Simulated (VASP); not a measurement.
# Sr4AgRu (P6/mmm) in VASP: a series of runs

Sr4AgRu is run at these levels: PBE; tasks: single point, relaxation of cell and atoms.

Program: VASP 6.6.1. These are calculated values, not measurements. Logs are shortened: lines on timing, memory, paths and dates and some standing lists are left out, and cuts for length are marked.

### 1 The cell of the first run

The structure is hexagonal, space group P6/mmm (No. 191). The conventional cell has a = 5.508 Å, b = 5.508 Å, c = 6.959 Å, α = 90.00°, β = 90.00°, γ = 120.00°. Within 4.2 Å of Sr (site symmetry 3m) lie 5 Sr at 3.18 to 3.66 Å and 3 Ru at 3.58 Å and 3 Ag at 3.67 Å. Within 4.6 Å of Ag (site symmetry 6/mmm) lie 2 Ru at 3.48 Å and 12 Sr at 3.67 Å. Within 4.6 Å of Ru (site symmetry 6/mmm) lie 2 Ag at 3.48 Å and 12 Sr at 3.58 Å.

The cell was generated, and may not be a known phase.

### 2 Single point, PBE

Input file INCAR:

```
PREC = Accurate ; ENCUT = 520
EDIFF = 1E-7 ; ISMEAR = 0
SIGMA = 0.1 ; LREAL = F
LASPH = T ; NELM = 60
ALGO = Fast ; ISIF = 2
LWAVE = F ; LCHARG = F
GGA = PE ; NBANDS = 42
```

Input file KPOINTS:

```
regular mesh
0
Gamma
  6 6 2
```

Input file POSCAR:

```
Sr4AgRu
1.0
    5.5079426470     -0.0000000032      0.0000000000
   -2.7539713207      4.7700182565      0.0000000000
    0.0000000000      0.0000000000      6.9588357115
Sr Ag Ru
4 1 1
Direct
    0.3333333333      0.6666666667      0.7633322565
    0.3333333333      0.6666666667      0.2366677435
    0.6666666667      0.3333333333      0.2366677435
    0.6666666667      0.3333333333      0.7633322565
    0.0000000000      0.0000000000      0.5000000000
    0.0000000000      0.0000000000      0.0000000000
```

Potentials or basis: VASP PAW PBE potentials, release 64 (Sr_sv, Ag, Ru_pv).

The run is started by

```sh
$ cat potpaw_PBE.64/Sr_sv/POTCAR potpaw_PBE.64/Ag/POTCAR potpaw_PBE.64/Ru_pv/POTCAR > POTCAR
$ mpirun -np 1 vasp_std > vasp.out
```

OUTCAR:

```text
PREC = Accurate
   ENCUT = 520
   EDIFF = 1E-7
   ISMEAR = 0
   LREAL = F
   LASPH = T
   NELM = 60
   ISIF = 2
   GGA = PE

 ion  position               nearest neighbor table
   1  0.333  0.667  0.763-   4 3.18   4 3.18   4 3.18   2 3.29   6 3.58   6 3.58   6 3.58   2 3.66
                             5 3.67   5 3.67   5 3.67   3 4.58   3 4.58   3 4.58   3 4.85   3 4.85
   2  0.333  0.667  0.237-   3 3.18   3 3.18   3 3.18   1 3.29   6 3.58   6 3.58   6 3.58   1 3.66
                             5 3.67   5 3.67   5 3.67   4 4.58   4 4.58   4 4.58   4 4.85   4 4.85
   3  0.667  0.333  0.237-   2 3.18   2 3.18   2 3.18   4 3.29   6 3.58   6 3.58   6 3.58   4 3.66
                             5 3.67   5 3.67   5 3.67   1 4.58   1 4.58   1 4.58   1 4.85   1 4.85
   4  0.667  0.333  0.763-   1 3.18   1 3.18   1 3.18   3 3.29   6 3.58   6 3.58   6 3.58   3 3.66
                             5 3.67   5 3.67   5 3.67   2 4.58   2 4.58   2 4.58   2 4.85   2 4.85
   5  0.000  0.000  0.500-   6 3.48   6 3.48   3 3.67   4 3.67   1 3.67   2 3.67   1 3.67   2 3.67
                             3 3.67   4 3.67   3 3.67   4 3.67   1 3.67   2 3.67
   6  0.000  0.000  0.000-   5 3.48   5 3.48   3 3.58   4 3.58   1 3.58   2 3.58   1 3.58   2 3.58
                             3 3.58   4 3.58   3 3.58   4 3.58   1 3.58   2 3.58

  LATTYP: Found a hexagonal cell.
 ALAT       =     5.5079426470
 C/A-ratio  =     1.2634183319

  Lattice vectors:

 A1 = (   5.5079426470,  -0.0000000032,   0.0000000000)
 A2 = (  -2.7539713207,   4.7700182565,   0.0000000000)
 A3 = (   0.0000000000,   0.0000000000,   6.9588357115)

Analysis of symmetry for initial positions (statically):
=====================================================================
 Subroutine PRICEL returns:
 Original cell was already a primitive cell.

 Routine SETGRP: Setting up the symmetry group for a
 hexagonal supercell.

 Subroutine GETGRP returns: Found 24 space group operations
 (whereof 24 operations were pure point group operations)
 out of a pool of 24 trial point group operations.

The static configuration has the point symmetry D_6h.

Analysis of symmetry for dynamics (positions and initial velocities):
=====================================================================
 Subroutine PRICEL returns:
 Original cell was already a primitive cell.

 Routine SETGRP: Setting up the symmetry group for a
 hexagonal supercell.

 Subroutine GETGRP returns: Found 24 space group operations
 (whereof 24 operations were pure point group operations)
 out of a pool of 24 trial point group operations.

The dynamic configuration has the point symmetry D_6h.

 Subroutine INISYM returns: Found 24 space group operations
 (whereof 24 operations are pure point group operations),
 and found     1 'primitive' translations

----------------------------------------------------------------------------------------

                                     Primitive cell

  volume of cell :     182.8294

  direct lattice vectors                    reciprocal lattice vectors
     5.507942647 -0.000000003  0.000000000     0.181555994  0.104821402  0.000000000
    -2.753971321  4.770018257  0.000000000     0.000000000  0.209642804  0.000000000
     0.000000000  0.000000000  6.958835711     0.000000000  0.000000000  0.143702200

  length of vectors
     5.507942647  5.507942647  6.958835711     0.209642804  0.209642804  0.143702200

  position of ions in fractional coordinates (direct lattice)
     0.333333333  0.666666667  0.763332257
     0.333333333  0.666666667  0.236667743
     0.666666667  0.333333333  0.236667743
     0.666666667  0.333333333  0.763332257
     0.000000000  0.000000000  0.500000000
     0.000000000  0.000000000  0.000000000

  ion indices of the primitive-cell ions
   primitive index   ion index
                 1           1
                 2           2
                 3           3
                 4           4
                 5           5
                 6           6

----------------------------------------------------------------------------------------

 KPOINTS: regular mesh

Automatic generation of k-mesh.
 Grid dimensions read from file:
 generate k-points for:    6    6    2

 Generating k-lattice:

  Cartesian coordinates                     Fractional coordinates (reciprocal lattice)
     0.030259332  0.017470234  0.000000000     0.166666667 -0.000000000  0.000000000
     0.000000000  0.034940467  0.000000000     0.000000000  0.166666667  0.000000000
     0.000000000  0.000000000  0.071851100     0.000000000  0.000000000  0.500000000

  Length of vectors
     0.034940467  0.034940467  0.071851100

  Shift w.r.t. Gamma in fractional coordinates (k-lattice)
     0.000000000  0.000000000  0.000000000

 Subroutine IBZKPT returns following result:
 ===========================================

 Found     14 irreducible k-points:

 Following reciprocal coordinates:
            Coordinates               Weight
  0.000000  0.000000  0.000000      1.000000
  0.166667  0.000000  0.000000      6.000000
  0.333333  0.000000  0.000000      6.000000
  0.500000 -0.000000  0.000000      3.000000
  0.166667  0.166667  0.000000      6.000000
  0.333333  0.166667  0.000000     12.000000
  0.333333  0.333333  0.000000      2.000000
  0.000000  0.000000  0.500000      1.000000
  0.166667  0.000000  0.500000      6.000000
  0.333333  0.000000  0.500000      6.000000
  0.500000 -0.000000  0.500000      3.000000
  0.166667  0.166667  0.500000      6.000000
  0.333333  0.166667  0.500000     12.000000
  0.333333  0.333333  0.500000      2.000000
   k-points           NKPTS =     14   k-points in BZ     NKDIM =     14   number of bands    NBANDS=     42
   number of dos      NEDOS =    301   number of ions     NIONS =      6
   total plane-waves  NPLWV =  95256
   dimension x,y,z NGX =    42 NGY =   42 NGZ =   54
   dimension x,y,z NGXF=    84 NGYF=   84 NGZF=  108
   ions per type =               4   1   1
   NGX,Y,Z   is equivalent  to a cutoff of  12.68, 12.68, 12.90 a.u.
   NGXF,Y,Z  is equivalent  to a cutoff of  25.35, 25.35, 25.80 a.u.
 SYSTEM =  unknown system
   PREC   = accura    normal or accurate (medium, high low for compatibility)
   ISTART =      0    job   : 0-new  1-cont  2-samecut
   ICHARG =      2    charge: 1-file 2-atom 10-const
   ISPIN  =      1    spin polarized calculation?
   LNONCOLLINEAR =      F non collinear calculations
   LSORBIT =      F    spin-orbit coupling
   LASPH  =      T    aspherical Exc in radial PAW
   ENCUT  =  520.0 eV  38.22 Ry    6.18 a.u.  10.24 10.24 12.94*2*pi/ulx,y,z
   NELM   =     60;   NELMIN=  2; NELMDL= -5     # of ELM steps
   EDIFF  = 0.1E-06   stopping-criterion for ELM
   LREAL  =      F    real-space projection
   EDIFFG = 0.1E-05   stopping-criterion for IOM
   NSW    =      0    number of steps for IOM
   IBRION =     -1    ionic relax: 0-MD 1-quasi-New 2-CG
   NFREE  =      0    steps in history (QN), initial steepest desc. (CG)
   ISIF   =      2    stress and relaxation
   ISYM   =      2    0-nonsym 1-usesym 2-fastsym
   POTIM  = 0.5000    time-step for ionic-motion
   TEBEG  =    0.0;   TEEND  =   0.0 temperature during run
   PSTRESS=    0.0 pullay stress
   NELECT =      65.0000    total number of electrons
   NUPDOWN=      -1.0000    fix difference up-down
   EMIN   =  10.00;   EMAX   =-10.00  energy-range for DOS
   EFERMI =   0.00;   METHOD = LEGACY
   ISMEAR =     0;   SIGMA  =   0.10  broadening in eV -4-tet -1-fermi 0-gaus
   EFERMI_NEDOS =   21; number of points for ismear=-14 and -15
   IALGO  =     68    algorithm
   IMIX   =      4    mixing-type and parameters
     AMIX     =   0.40;   BMIX     =  1.00
     AMIX_MAG =   1.60;   BMIX_MAG =  1.00
  volume/ion in A,a.u.               =      30.47       205.63
  Fermi-wavevector in a.u.,A,eV,Ry     =   1.159749  2.191607 18.300072  1.345017
  Thomas-Fermi vector in A             =   2.296338
   LORBIT       =      0    0 simple, 1 ext, 2 COOP (PROOUT), +10 PAW based schemes
   GGA     = PE    functional components
   LHFCALC =     F    Hartree Fock is set to
   AEXX    =    0.0000 exact exchange contribution
   IVDW    =     0    specifies the selected vdW correction
   LEPSILON=     F    determine dielectric tensor
   LRPA    =     F    only Hartree local field effects (RPA)
 non-spin polarized calculation
 RMM-DIIS sequential band-by-band and
 Gauss-broadening in eV      SIGMA  =   0.10
  energy-cutoff  :      520.00
  volume of cell :      182.83
 maximum number of plane-waves:      4948
 NGX is ok and might be reduce to    42

 number of electron      65.0000001 magnetization

 Free energy of the ion-electron system (eV)
  ---------------------------------------------------
  ext. energy  EPLUGINS =         0.00000000
  ---------------------------------------------------
  free energy    TOTEN  =       -14.99454488 eV

  energy without entropy =      -14.94634969  energy(sigma->0) =      -14.97044728

 E-fermi :   3.8318     XC(G=0):  -9.3829

 val. band max:        3.8299428321   @ k =   0.1667   0.1667   0.0000
 cond. band min:       3.8382256157   @ k =   0.3333   0.1667   0.0000
 fundamental gap:      0.0082827836
 Fermi energy:         3.8318290526

 k-point     1 :       0.0000    0.0000    0.0000
  band No.  band energies     occupation
      1     -37.7067      2.00000
      2     -37.5820      2.00000
      3     -37.5820      2.00000
      4     -32.3465      2.00000
      5     -32.2724      2.00000
      6     -32.1061      2.00000
[... 34 lines left out ...]
     41       6.4973      0.00000
     42       6.4973      0.00000

 k-point     2 :       0.1667    0.0000    0.0000
  band No.  band energies     occupation
      1     -37.7067      2.00000
      2     -37.5820      2.00000
      3     -37.5820      2.00000
      4     -32.3326      2.00000
      5     -32.2590      2.00000
      6     -32.1207      2.00000
[... 34 lines left out ...]
     41       6.6463      0.00000
     42       6.8133      0.00000

 k-point     3 :       0.3333    0.0000    0.0000
  band No.  band energies     occupation
      1     -37.7067      2.00000
      2     -37.5821      2.00000
      3     -37.5820      2.00000
      4     -32.2966      2.00000
      5     -32.2240      2.00000
      6     -32.1580      2.00000
[... 34 lines left out ...]
     41       6.2382      0.00000
     42       6.5606      0.00000

 k-point     4 :       0.5000   -0.0000    0.0000
  band No.  band energies     occupation
      1     -37.7067      2.00000
      2     -37.5821      2.00000
      3     -37.5820      2.00000
      4     -32.2675      2.00000
      5     -32.1959      2.00000
      6     -32.1877      2.00000
[... 394 lines left out ...]
     41       6.0499      0.00000
     42       7.3337      0.00000

 k-point    13 :       0.3333    0.1667    0.5000
  band No.  band energies     occupation
      1     -37.7067      2.00000
      2     -37.5821      2.00000
      3     -37.5820      2.00000
      4     -32.2506      2.00000
      5     -32.2132      2.00000
      6     -32.1713      2.00000
[... 34 lines left out ...]
     41       6.3622      0.00000
     42       7.0161      0.00000

 k-point    14 :       0.3333    0.3333    0.5000
  band No.  band energies     occupation
      1     -37.7067      2.00000
      2     -37.5821      2.00000
      3     -37.5821      2.00000
      4     -32.2111      2.00000
      5     -32.2111      2.00000
      6     -32.1740      2.00000
[... 34 lines left out ...]
     41       6.3090      0.00000
     42       7.3379      0.00000

------------------------ aborting loop because EDIFF is reached ----------------------------------------

  FORCE on cell =-STRESS in cart. coord.  units (eV):
  Direction    XX          YY          ZZ          XY          YZ          ZX
  --------------------------------------------------------------------------------------
  -------------------------------------------------------------------------------------
  Total        0.2159621      0.2159621      0.0450505      0.0000000     -0.0000000      0.0000000
  in kB        1.8925272      1.8925272      0.3947886      0.0000000     -0.0000000      0.0000000
  external PRESSURE =       1.3932810 kB  Pullay stress =       0.0000000 kB

 VOLUME and BASIS-vectors are now :
 -----------------------------------------------------------------------------
  energy-cutoff  :      520.00
  volume of cell :      182.83
      direct lattice vectors                 reciprocal lattice vectors
     5.507942647 -0.000000003  0.000000000     0.181555994  0.104821402  0.000000000
    -2.753971321  4.770018257  0.000000000     0.000000000  0.209642804  0.000000000
     0.000000000  0.000000000  6.958835711     0.000000000  0.000000000  0.143702200

 POSITION                                       TOTAL-FORCE (eV/Angst)
 -----------------------------------------------------------------------------------
      0.00000      3.18001      5.31190         0.000000     -0.000000     -0.037908
      0.00000      3.18001      1.64693         0.000000     -0.000000      0.037908
      2.75397      1.59001      1.64693        -0.000000      0.000000      0.037908
      2.75397      1.59001      5.31190        -0.000000      0.000000     -0.037908
      0.00000      0.00000      3.47942         0.000000      0.000000     -0.000000
      0.00000      0.00000      0.00000         0.000000      0.000000     -0.000000
 -----------------------------------------------------------------------------------
    total drift:                                0.000000      0.000000      0.000000

  FREE ENERGIE OF THE ION-ELECTRON SYSTEM (eV)
  ---------------------------------------------------
  free  energy   TOTEN  =       -14.9945448761 eV

  energy  without entropy=      -14.9463496928  energy(sigma->0) =      -14.97044728
```

Run time: 2 min. Hardware: 1 thread of Intel Xeon 6975P-C (Granite Rapids), shared host; peak memory 0.36 GiB.

What came out:

```yaml
Free_energy: -14.9945 eV
Pressure: 0.1 GPa
Largest_force: 0.038 eV/Å
Band_gap_on_the_k_mesh: zero (an odd number of electrons rules out a gap without spin polarisation)
```

Forces in eV/Å, atoms in the order of the input:
```
Sr   0.000  0.000 -0.038
Sr   0.000  0.000  0.038
Sr   0.000  0.000  0.038
Sr   0.000  0.000 -0.038
Ag   0.000  0.000  0.000
Ru   0.000  0.000  0.000
```

Caveat: the k points lie up to 0.45 Å⁻¹ apart, too coarse for converged energies and pressures of a metal.

### 3 Single point, PBE

This run uses another cell than the first one, of 31.35 Å³/atom.

Input file INCAR:

```
ALGO = Fast
EDIFF = 1E-7
ENCUT = 520
GGA = PE
ISIF = 2
ISMEAR = 0
LASPH = True
LCHARG = False
LREAL = False
LWAVE = False
NBANDS = 42
NELM = 80
PREC = Accurate
SIGMA = 0.1
```

Input file KPOINTS:

```
k-points
0
Gamma
  6 6 2
```

Input file POSCAR:

```
Sr4AgRu
1.0
    4.9403683100      0.0000000000      0.0000000000
   -2.4701841500      4.2784844600      0.0000000000
    0.0000000000      0.0000000000      8.8986277400
Sr Ag Ru
4 1 1
Direct
    0.3333333300      0.6666666700      0.8104009200
    0.3333333300      0.6666666700      0.1895990800
    0.6666666700      0.3333333300      0.1895990800
    0.6666666700      0.3333333300      0.8104009200
    0.0000000000      0.0000000000      0.5000000000
    0.0000000000      0.0000000000      0.0000000000
```

Potentials or basis: VASP PAW PBE potentials, release 64 (Sr_sv, Ag, Ru_pv).

The run is started by

```sh
$ cat potpaw_PBE.64/Sr_sv/POTCAR potpaw_PBE.64/Ag/POTCAR potpaw_PBE.64/Ru_pv/POTCAR > POTCAR
$ mpirun -np 1 vasp_std > vasp.out
```

OUTCAR:

```text
EDIFF = 1E-7
   ENCUT = 520
   GGA = PE
   ISIF = 2
   ISMEAR = 0
   LASPH = True
   LREAL = False
   NELM = 80
   PREC = Accurate

 ion  position               nearest neighbor table
   1  0.333  0.667  0.810-   4 2.85   4 2.85   4 2.85   6 3.31   6 3.31   6 3.31   2 3.37   5 3.97
                             5 3.97   5 3.97   3 4.42   3 4.42   3 4.42
   2  0.333  0.667  0.190-   3 2.85   3 2.85   3 2.85   6 3.31   6 3.31   6 3.31   1 3.37   5 3.97
[... 835 lines left out ...]
  -------------------------------------------------------------------------------------
  Total        8.6382086      8.6382086     -4.9169977      0.0000000     -0.0000000      0.0000000
  in kB       73.5803665     73.5803665    -41.8830461      0.0000001     -0.0000000      0.0000000
  external PRESSURE =      35.0925623 kB  Pullay stress =       0.0000000 kB

 VOLUME and BASIS-vectors are now :
 -----------------------------------------------------------------------------
  energy-cutoff  :      520.00
  volume of cell :      188.09
      direct lattice vectors                 reciprocal lattice vectors
     4.940368310  0.000000000  0.000000000     0.202414058  0.116863811  0.000000000
    -2.470184150  4.278484460  0.000000000     0.000000000  0.233727622  0.000000000
     0.000000000  0.000000000  8.898627740     0.000000000  0.000000000  0.112376878

 POSITION                                       TOTAL-FORCE (eV/Angst)
 -----------------------------------------------------------------------------------
     -0.00000      2.85232      7.21146        -0.000000     -0.000000     -0.452760
     -0.00000      2.85232      1.68717         0.000000     -0.000000      0.452760
      2.47018      1.42616      1.68717         0.000000      0.000000      0.452760
      2.47018      1.42616      7.21146        -0.000000      0.000000     -0.452760
      0.00000      0.00000      4.44931         0.000000     -0.000000      0.000000
      0.00000      0.00000      0.00000         0.000000     -0.000000      0.000000
 -----------------------------------------------------------------------------------
    total drift:                                0.000000     -0.000000      0.000000

  FREE ENERGIE OF THE ION-ELECTRON SYSTEM (eV)
  ---------------------------------------------------
  free  energy   TOTEN  =       -12.8496184098 eV

  energy  without entropy=      -12.8335138838  energy(sigma->0) =      -12.84156615
```

stdout:

```text
POSCAR found type information on POSCAR SrAgRu
[... 26 lines left out ...]
 num prob  num prob  num prob  num prob  num prob  num prob  num prob  num prob  num prob  num prob  num prob  num prob  num prob  num prob  num prob  num prob  num prob  num prob  num prob  num prob  num prob  num prob  num prob  num prob  num prob  num prob  num prob  num prob  num prob  num prob  num prob  num prob  num prob  num prob  num prob  num prob  num prob  num prob  num prob  num prob  num prob  num prob  num prob  num prob  num prob  num prob  num prob  num prob  num prob  num prob
```

It took 2.8 min on 1 thread of Intel Xeon 6975P-C (Granite Rapids), shared host; peak memory 0.4 GiB.

What came out:

```
Free energy            : -12.8496 eV
Pressure               : 3.5 GPa
Largest force          : 0.453 eV/Å
Band gap on the k mesh : zero (an odd number of electrons rules out a gap without spin polarisation)
```

Forces on the atoms (eV/Å):
```
Sr   0.000  0.000 -0.453
Sr   0.000  0.000  0.453
Sr   0.000  0.000  0.453
Sr   0.000  0.000 -0.453
Ag   0.000  0.000  0.000
Ru   0.000  0.000  0.000
```

Stress tensor (GPa, compression positive):
```
 7.36  0.00  0.00
 0.00  7.36  0.00
 0.00  0.00 -4.19
```

Caveat: the stress differs along the axes, from -4 to 7 GPa.

(Continued in part 2 of 3.)

The gap in the log of VASP goes by the Fermi energy; the results here count the filled bands.